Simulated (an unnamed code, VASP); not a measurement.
## One calculation of Cu2O, two programs

```
Cu O
1.0
     4.21050    0.00000    0.00000
     0.00000    4.21050    0.00000
     0.00000    0.00000    4.21050
Cu O
4 2
Cartesian
  1.0526 1.0526 1.0526
  1.0526 3.1579 3.1579
  3.1579 3.1579 1.0526
  3.1579 1.0526 3.1579
  0.0000 0.0000 0.0000
  2.1052 2.1052 2.1052
```

Alike in both runs: task single point; functional PBE; k mesh 8 × 8 × 8; occupations gaussian, width 0.02 eV; no spin polarisation.

|  | VASP | unnamed code |
| --- | --- | --- |
| version | VASP 6.6.1 | unnamed code |
| potentials or method | VASP PAW PBE potentials, release 64 (Cu, O) | scalar-relativistic, plane waves, PAW |
| plane-wave cutoff (eV) | 600 | 420 |
| valence electrons in the cell | 56 | 88 |

```tsv
	VASP	unnamed code	unnamed code less VASP
gap on the k mesh at the Fermi level (eV)	0.62	0.62	-0.005
least direct gap on the mesh (eV)	0.62	0.62	-0.005
pressure (GPa)	9.0	8.0	-0.96
```

VASP's potentials hold 56 valence electrons a cell and the unnamed code's 88, so a difference there can come from the potentials and not from the codes.

Time and hardware:

- unnamed code: 8.8 s of wall time on 1 thread of an Arm Neoverse V1, started by `dft run input.yaml --threads 1 --pin off --max-ram 2560MiB --backend cpu --events-out ev --progress --plain --runs-dir out`.

Each time is that of a single run on a host shared with other jobs, which can slow it. A run may also have computed things that aren't shown. The unnamed code was a development build.
